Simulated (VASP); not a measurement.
Runs of VASP 6.6.1 on Nb. The structure is that of space group R-3m (No. 166), or close to it. The cells are those of the table. 

```csv
task,cell,k mesh,gap on the mesh (eV),pressure (GPa),relaxed volume (Å³/atom)
single point,"a = 2.733 Å, angles 70.5°, 1 atom",9 × 9 × 9,none,(a),-
relaxation of cell and atoms,"relaxed from a = 2.790 Å, angles 68.4°, 1 atom",21 × 21 × 21,none,0.0,17.87
relaxation of cell and atoms,"relaxed from a = 2.773 Å, angles 69.3°, 1 atom",21 × 21 × 21,none,0.0,17.88
single point,"a = 2.777 Å, angles 68.7°, 1 atom",21 × 21 × 21,none,-0.3,-
relaxation of cell and atoms,"relaxed from a = 2.733 Å, angles 70.5°, 1 atom",6 × 6 × 6,none,0.0,18.03
single point,"a = 2.790 Å, angles 68.4°, 1 atom",6 × 6 × 6,none,-0.3,-
```

Alike in all rows: level PBEsol; potentials or basis VASP PAW PBE potentials, release 64 (Nb_sv); no spin polarisation; cutoff (eV) 500; smearing gaussian 0.1 eV.

Task: Fill in the values left out.

Result: (a) 4.4.

Caveats: some runs use coarse meshes; the PAW data sets were made with another functional, which shifts forces and pressure a little.

A k mesh can miss the band edges, and the runs leave out spin-orbit coupling on Nb.

A gap of «none» marks levels without a gap at the run's occupations.

Wall-clock times: PBEsol single point (3 runs), 5.5 to 49 s each; PBEsol cell relaxation (3 runs), 24 s to 3 min each. They ran on one MPI rank of Intel Xeon 6975P-C (Granite Rapids) or Intel Xeon Platinum 8488C (Sapphire Rapids). Launch command: `mpirun -np 1 vasp_std > vasp.out`. Each time covers all that its run computed. The hosts were shared, so the times are rough.
